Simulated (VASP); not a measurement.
# Os3Pd (Fm-3m) in VASP: relaxation of cell and atoms with PBE

Aim: the relaxation of cell and atoms of Os3Pd with PBE.

Program: VASP 6.6.1. These are calculated values, not measurements. Logs are shortened: lines on timing, memory, paths and dates and some standing lists are left out, and cuts for length are marked.

## (1) The cell of the first run

It takes space group Fm-3m (No. 225, cubic). Conventional cell: a = 6.821 Å, b = 6.821 Å, c = 6.821 Å, α = 90.00°, β = 90.00°, γ = 90.00°. Pd (site symmetry m-3m) has 14 Os at 2.95 to 3.41 Å within 3.9 Å. Within 3.9 Å of Os (site symmetry -43m) lie 4 Pd at 2.95 Å and 10 Os at 2.95 to 3.41 Å. Within 3.9 Å of Os (site symmetry m-3m) lie 8 Os at 2.95 Å and 6 Pd at 3.41 Å.

The cell was generated, and may not be a known phase.

## (2) Relaxation of cell and atoms, PBE

INCAR reads:

```
ALGO = Normal
EDIFF = 1E-7
EDIFFG = -0.04
ENCUT = 600
GGA = PE
GGA_COMPAT = False
IBRION = 2
ISIF = 3
ISMEAR = 0
LASPH = True
LCHARG = False
LREAL = False
LWAVE = False
NELM = 120
NELMIN = 4
NSW = 90
PREC = Accurate
SIGMA = 0.1
```

KPOINTS reads:

```
k-points
0
Gamma
  4 4 4
```

POSCAR reads:

```
Os3Pd
1.0
    0.0000000000      3.4107465300      3.4107465300
    3.4107465300      0.0000000000      3.4107465300
    3.4107465300      3.4107465300      0.0000000000
Pd Os
1 3
Direct
    0.0000000000      0.0000000000      0.0000000000
    0.2500000000      0.2500000000      0.2500000000
    0.5000000000      0.5000000000      0.5000000000
    0.7500000000      0.7500000000      0.7500000000
```

Potentials or basis: VASP PAW PBE potentials, release 64 (Pd, Os).

Run with:

```console
> cat potpaw_PBE.64/Pd/POTCAR potpaw_PBE.64/Os/POTCAR > POTCAR
> mpirun -np 1 vasp_std > vasp.out
```

OUTCAR:

```text
EDIFF = 1E-7
   EDIFFG = -0.04
   ENCUT = 600
   GGA = PE
   IBRION = 2
   ISIF = 3
   ISMEAR = 0
   LASPH = True
   LREAL = False
   NELM = 120
   NELMIN = 4
   NSW = 90
   PREC = Accurate

 ion  position               nearest neighbor table
   1  0.000  0.000  0.000-   4 2.95   4 2.95   4 2.95   2 2.95   2 2.95   2 2.95   4 2.95   2 2.95
                             3 3.41   3 3.41   3 3.41   3 3.41   3 3.41   3 3.41
   2  0.250  0.250  0.250-   1 2.95   1 2.95   1 2.95   3 2.95   3 2.95   3 2.95   3 2.95   1 2.95

   3  0.500  0.500  0.500-   2 2.95   2 2.95   2 2.95   4 2.95   4 2.95   4 2.95   4 2.95   2 2.95
                             1 3.41   1 3.41   1 3.41   1 3.41   1 3.41   1 3.41
   4  0.750  0.750  0.750-   3 2.95   3 2.95   3 2.95   1 2.95   1 2.95   1 2.95   3 2.95   1 2.95

  LATTYP: Found a face centered cubic cell.
 ALAT       =     6.8214930600

  Lattice vectors:

 A1 = (   0.0000000000,   3.4107465300,   3.4107465300)
 A2 = (   3.4107465300,   0.0000000000,   3.4107465300)
 A3 = (   3.4107465300,   3.4107465300,   0.0000000000)

Analysis of symmetry for initial positions (statically):
=====================================================================
 Subroutine PRICEL returns:
 Original cell was already a primitive cell.

 Routine SETGRP: Setting up the symmetry group for a
 face centered cubic supercell.

 Subroutine GETGRP returns: Found 48 space group operations
 (whereof 48 operations were pure point group operations)
 out of a pool of 48 trial point group operations.

The static configuration has the point symmetry O_h .

Analysis of symmetry for dynamics (positions and initial velocities):
=====================================================================
 Subroutine PRICEL returns:
 Original cell was already a primitive cell.

 Routine SETGRP: Setting up the symmetry group for a
 face centered cubic supercell.

 Subroutine GETGRP returns: Found 48 space group operations
 (whereof 48 operations were pure point group operations)
 out of a pool of 48 trial point group operations.

The dynamic configuration has the point symmetry O_h .

 Subroutine INISYM returns: Found 48 space group operations
 (whereof 48 operations are pure point group operations),
 and found     1 'primitive' translations

----------------------------------------------------------------------------------------

                                     Primitive cell

  volume of cell :      79.3557

  direct lattice vectors                    reciprocal lattice vectors
     0.000000000  3.410746530  3.410746530    -0.146595473  0.146595473  0.146595473
     3.410746530  0.000000000  3.410746530     0.146595473 -0.146595473  0.146595473
     3.410746530  3.410746530  0.000000000     0.146595473  0.146595473 -0.146595473

  length of vectors
     4.823524001  4.823524001  4.823524001     0.253910807  0.253910807  0.253910807

  position of ions in fractional coordinates (direct lattice)
     0.000000000  0.000000000  0.000000000
     0.250000000  0.250000000  0.250000000
     0.500000000  0.500000000  0.500000000
     0.750000000  0.750000000  0.750000000

  ion indices of the primitive-cell ions
   primitive index   ion index
                 1           1
                 2           2
                 3           3
                 4           4

----------------------------------------------------------------------------------------

 KPOINTS: k-points

Automatic generation of k-mesh.
 Grid dimensions read from file:
 generate k-points for:    4    4    4

 Generating k-lattice:

  Cartesian coordinates                     Fractional coordinates (reciprocal lattice)
    -0.036648868  0.036648868  0.036648868     0.250000000  0.000000000  0.000000000
     0.036648868 -0.036648868  0.036648868     0.000000000  0.250000000  0.000000000
     0.036648868  0.036648868 -0.036648868     0.000000000  0.000000000  0.250000000

  Length of vectors
     0.063477702  0.063477702  0.063477702

  Shift w.r.t. Gamma in fractional coordinates (k-lattice)
     0.000000000  0.000000000  0.000000000

 Subroutine IBZKPT returns following result:
 ===========================================

 Found      8 irreducible k-points:

 Following reciprocal coordinates:
            Coordinates               Weight
  0.000000  0.000000  0.000000      1.000000
  0.250000  0.000000  0.000000      8.000000
  0.500000  0.000000  0.000000      4.000000
  0.250000  0.250000  0.000000      6.000000
  0.500000  0.250000  0.000000     24.000000
 -0.250000  0.250000  0.000000     12.000000
  0.500000  0.500000  0.000000      3.000000
 -0.250000  0.500000  0.250000      6.000000
   k-points           NKPTS =      8   k-points in BZ     NKDIM =      8   number of bands    NBANDS=     21
   number of dos      NEDOS =    301   number of ions     NIONS =      4
   total plane-waves  NPLWV =  64000
   dimension x,y,z NGX =    40 NGY =   40 NGZ =   40
   dimension x,y,z NGXF=    80 NGYF=   80 NGZF=   80
   ions per type =               1   3
   NGX,Y,Z   is equivalent  to a cutoff of  13.79, 13.79, 13.79 a.u.
   NGXF,Y,Z  is equivalent  to a cutoff of  27.57, 27.57, 27.57 a.u.
 SYSTEM =  unknown system
   PREC   = accura    normal or accurate (medium, high low for compatibility)
   ISTART =      0    job   : 0-new  1-cont  2-samecut
   ICHARG =      2    charge: 1-file 2-atom 10-const
   ISPIN  =      1    spin polarized calculation?
   LNONCOLLINEAR =      F non collinear calculations
   LSORBIT =      F    spin-orbit coupling
   LASPH  =      T    aspherical Exc in radial PAW
   ENCUT  =  600.0 eV  44.10 Ry    6.64 a.u.   9.63  9.63  9.63*2*pi/ulx,y,z
   NELM   =    120;   NELMIN=  4; NELMDL= -5     # of ELM steps
   EDIFF  = 0.1E-06   stopping-criterion for ELM
   LREAL  =      F    real-space projection
   EDIFFG = -.4E-01   stopping-criterion for IOM
   NSW    =     90    number of steps for IOM
   IBRION =      2    ionic relax: 0-MD 1-quasi-New 2-CG
   NFREE  =      1    steps in history (QN), initial steepest desc. (CG)
   ISIF   =      3    stress and relaxation
   ISYM   =      2    0-nonsym 1-usesym 2-fastsym
   POTIM  = 0.5000    time-step for ionic-motion
   TEBEG  =    0.0;   TEEND  =   0.0 temperature during run
   PSTRESS=    0.0 pullay stress
   NELECT =      34.0000    total number of electrons
   NUPDOWN=      -1.0000    fix difference up-down
   EMIN   =  10.00;   EMAX   =-10.00  energy-range for DOS
   EFERMI =   0.00;   METHOD = LEGACY
   ISMEAR =     0;   SIGMA  =   0.10  broadening in eV -4-tet -1-fermi 0-gaus
   EFERMI_NEDOS =   21; number of points for ismear=-14 and -15
   IALGO  =     38    algorithm
   IMIX   =      4    mixing-type and parameters
     AMIX     =   0.40;   BMIX     =  1.00
     AMIX_MAG =   1.60;   BMIX_MAG =  1.00
  volume/ion in A,a.u.               =      19.84       133.88
  Fermi-wavevector in a.u.,A,eV,Ry     =   1.234170  2.332243 20.724066  1.523176
  Thomas-Fermi vector in A             =   2.368871
   LORBIT       =      0    0 simple, 1 ext, 2 COOP (PROOUT), +10 PAW based schemes
   GGA     = PE    functional components
   LHFCALC =     F    Hartree Fock is set to
   AEXX    =    0.0000 exact exchange contribution
   IVDW    =     0    specifies the selected vdW correction
   LEPSILON=     F    determine dielectric tensor
   LRPA    =     F    only Hartree local field effects (RPA)
 conjugate gradient relaxation of ions
 non-spin polarized calculation
 Gauss-broadening in eV      SIGMA  =   0.10
  energy-cutoff  :      600.00
  volume of cell :       79.36
 maximum number of plane-waves:      2685
 NGX is ok and might be reduce to    40

--------------------------------------- Ionic step        1  -------------------------------------------

 number of electron      34.0000002 magnetization

 Free energy of the ion-electron system (eV)
  ---------------------------------------------------
  ext. energy  EPLUGINS =         0.00000000
  ---------------------------------------------------
  free energy    TOTEN  =       -32.38179691 eV

  energy without entropy =      -32.31829544  energy(sigma->0) =      -32.35004618

------------------------ aborting loop because EDIFF is reached ----------------------------------------

  FORCE on cell =-STRESS in cart. coord.  units (eV):
  Direction    XX          YY          ZZ          XY          YZ          ZX
  --------------------------------------------------------------------------------------
  -------------------------------------------------------------------------------------
  Total      -21.2660163    -21.2660163    -21.2660163     -0.0000000     -0.0000000     -0.0000000
  in kB     -429.3568448   -429.3568448   -429.3568448     -0.0000000     -0.0000000     -0.0000000
  external PRESSURE =    -429.3568448 kB  Pullay stress =       0.0000000 kB

 VOLUME and BASIS-vectors are now :
 -----------------------------------------------------------------------------
  energy-cutoff  :      600.00
  volume of cell :       79.36
      direct lattice vectors                 reciprocal lattice vectors
     0.000000000  3.410746530  3.410746530    -0.146595473  0.146595473  0.146595473
     3.410746530  0.000000000  3.410746530     0.146595473 -0.146595473  0.146595473
     3.410746530  3.410746530  0.000000000     0.146595473  0.146595473 -0.146595473

 POSITION                                       TOTAL-FORCE (eV/Angst)
 -----------------------------------------------------------------------------------
      0.00000      0.00000      0.00000        -0.000000      0.000000      0.000000
      1.70537      1.70537      1.70537         0.000000      0.000000      0.000000
      3.41075      3.41075      3.41075        -0.000000      0.000000      0.000000
      5.11612      5.11612      5.11612        -0.000000     -0.000000     -0.000000
 -----------------------------------------------------------------------------------
    total drift:                               -0.000000      0.000000      0.000000

  FREE ENERGIE OF THE ION-ELECTRON SYSTEM (eV)
  ---------------------------------------------------
  free  energy   TOTEN  =       -32.3817969118 eV

  energy  without entropy=      -32.3182954387  energy(sigma->0) =      -32.35004618

--------------------------------------- Ionic step        2  -------------------------------------------

 number of electron      34.0000000 magnetization

 E-fermi :  21.4354     XC(G=0): -17.3063

 val. band max:       21.4120988351   @ k =   0.5000   0.0000   0.0000
 cond. band min:      21.4525330831   @ k =   0.5000   0.2500   0.0000
 fundamental gap:      0.0404342480
 Fermi energy:        21.4354252812

 k-point     1 :       0.0000    0.0000    0.0000
  band No.  band energies     occupation
      1       5.6088      2.00000
      2       5.6088      2.00000
      3       5.9716      2.00000
      4      12.2762      2.00000
      5      12.2762      2.00000
      6      12.2762      2.00000
[... 13 lines left out ...]
     20      25.6674      0.00000
     21      25.6674      0.00000
[... 340 lines left out ...]
 POSITION                                       TOTAL-FORCE (eV/Angst)
 -----------------------------------------------------------------------------------
      0.00000      0.00000      0.00000        -0.000000      0.000000     -0.000000
      1.55320      1.55320      1.55320        -0.000000     -0.000000     -0.000000
      3.10640      3.10640      3.10640        -0.000000      0.000000     -0.000000
      4.65959      4.65959      4.65959         0.000000      0.000000      0.000000
 -----------------------------------------------------------------------------------
    total drift:                               -0.000000      0.000000      0.000000

  FREE ENERGIE OF THE ION-ELECTRON SYSTEM (eV)
  ---------------------------------------------------
  free  energy   TOTEN  =       -36.0101713699 eV

  energy  without entropy=      -35.9489152602  energy(sigma->0) =      -35.97954332

--------------------------------------- Ionic step        7  -------------------------------------------

 number of electron      33.9999999 magnetization

 Free energy of the ion-electron system (eV)
  ---------------------------------------------------
  ext. energy  EPLUGINS =         0.00000000
  ---------------------------------------------------
  free energy    TOTEN  =       -36.01679812 eV

  energy without entropy =      -35.95524536  energy(sigma->0) =      -35.98602174

 E-fermi :   9.1928     XC(G=0): -13.5800

 val. band max:        9.1878412767   @ k =  -0.2500   0.2500   0.0000
 cond. band min:       9.2404370267   @ k =   0.2500   0.2500   0.0000
 fundamental gap:      0.0525957500
 Fermi energy:         9.1927847545

 k-point     1 :       0.0000    0.0000    0.0000
  band No.  band energies     occupation
      1      -0.7527      2.00000
      2       2.5128      2.00000
      3       2.5128      2.00000
      4       4.6407      2.00000
      5       4.6407      2.00000
      6       4.6407      2.00000
[... 13 lines left out ...]
     20      10.8120      0.00000
     21      10.8120      0.00000
[... 188 lines left out ...]
 POSITION                                       TOTAL-FORCE (eV/Angst)
 -----------------------------------------------------------------------------------
      0.00000      0.00000      0.00000         0.000000      0.000000      0.000000
      1.54805      1.54805      1.54805         0.000000      0.000000      0.000000
      3.09609      3.09609      3.09609         0.000000     -0.000000      0.000000
      4.64414      4.64414      4.64414        -0.000000     -0.000000     -0.000000
 -----------------------------------------------------------------------------------
    total drift:                               -0.000000      0.000000      0.000000

  FREE ENERGIE OF THE ION-ELECTRON SYSTEM (eV)
  ---------------------------------------------------
  free  energy   TOTEN  =       -36.0167981178 eV

  energy  without entropy=      -35.9552453574  energy(sigma->0) =      -35.98602174

 reached required accuracy - stopping structural energy minimisation
```

It took 5.1 min on 1 thread of Intel Xeon 8481C, shared host; peak memory 0.26 GiB.

Results:

| Quantity | Value |
| --- | --- |
| Free energy | -36.0168 eV |
| Relaxed volume | 14.84 Å³/atom |
| Relaxed cell | a = 4.379 Å, b = 4.379 Å, c = 4.379 Å, α = 60.00°, β = 60.00°, γ = 60.00° |
| Space group after relaxing (to 0.1 Å) | Fm-3m (No. 225) |
| Pressure after relaxing | -0.3 GPa |
| Band gap on the k mesh | zero (bands 17 and 18 overlap by 0.91 eV) |

Final structure:
```yaml
crystal:
  lattice:
    - [0.00000, 3.09609, 3.09609]
    - [3.09609, 0.00000, 3.09609]
    - [3.09609, 3.09609, 0.00000]
  atoms:
    - { symbol: Pd, position: [0.00000, 0.00000, 0.00000] }
    - { symbol: Os, position: [0.25000, 0.25000, 0.25000] }
    - { symbol: Os, position: [0.50000, 0.50000, 0.50000] }
    - { symbol: Os, position: [0.75000, 0.75000, 0.75000] }
```

Caveat: the k points lie up to 0.44 Å⁻¹ apart in the final cell, too coarse for converged energies and pressures of a metal; the volume moved by over 15 % at a fixed basis, so the end points are rough; spin-orbit coupling is left out, which moves the levels of the heavy elements.

The gap in the log of VASP goes by the Fermi energy; the results here count the filled bands.